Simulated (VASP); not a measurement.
Wanted: the native input for a VASP 6.6.1 run.

```
Task                   : single point
Functional             : PBE
Potentials or basis    : VASP PAW PBE potentials, release 64 (Cu, O)
Cutoff                 : 600 eV
k mesh                 : 12 × 12 × 12
Occupations            : gaussian, width 0.02 eV
Spin                   : no spin polarisation
Dipole correction      : no
Further INCAR settings : ALGO = Normal; EDIFF = 1e-06; NBANDS = 37
```

The structure of Cu2O lies in POSCAR:

```
Cu2O
1.0
    4.2981895441      0.0000000000      0.0000000000
    0.0000000000      4.2981895441      0.0000000000
    0.0000000000      0.0000000000      4.2981895441
Cu O
4 2
Direct
    0.2500000000      0.2500000000      0.2500000000
    0.2500000000      0.7500000000      0.7500000000
    0.7500000000      0.7500000000      0.2500000000
    0.7500000000      0.2500000000      0.7500000000
    0.0000000000      0.0000000000      0.0000000000
    0.5000000000      0.5000000000      0.5000000000
```

The input as run:

INCAR

```
ALGO = Normal ; EDIFF = 1E-6
ENCUT = 600 ; GGA = PE
GGA_COMPAT = False ; ISIF = 2
ISMEAR = 0 ; LASPH = True
LCHARG = False ; LREAL = False
LWAVE = False ; NBANDS = 37
NELM = 120 ; PREC = Accurate
SIGMA = 0.02
```

KPOINTS

```
k-points
0
Gamma
  12 12 12
```

Potentials or basis: VASP PAW PBE potentials, release 64 (Cu, O).

Launch:

```sh
$ cat potpaw_PBE.64/Cu/POTCAR potpaw_PBE.64/O/POTCAR > POTCAR
$ mpirun -np 1 vasp_std > vasp.out
```

Results of the run:

* Pressure: 0.6 GPa
* Band gap on the k mesh: 0.48 eV

Caveat: semilocal functionals underestimate gaps, and a narrow one can read as zero.

Wall time 6.8 min on 1 thread of Oxide Virtual Turin-like Processor, on a shared host, peak memory 0.32 GiB.
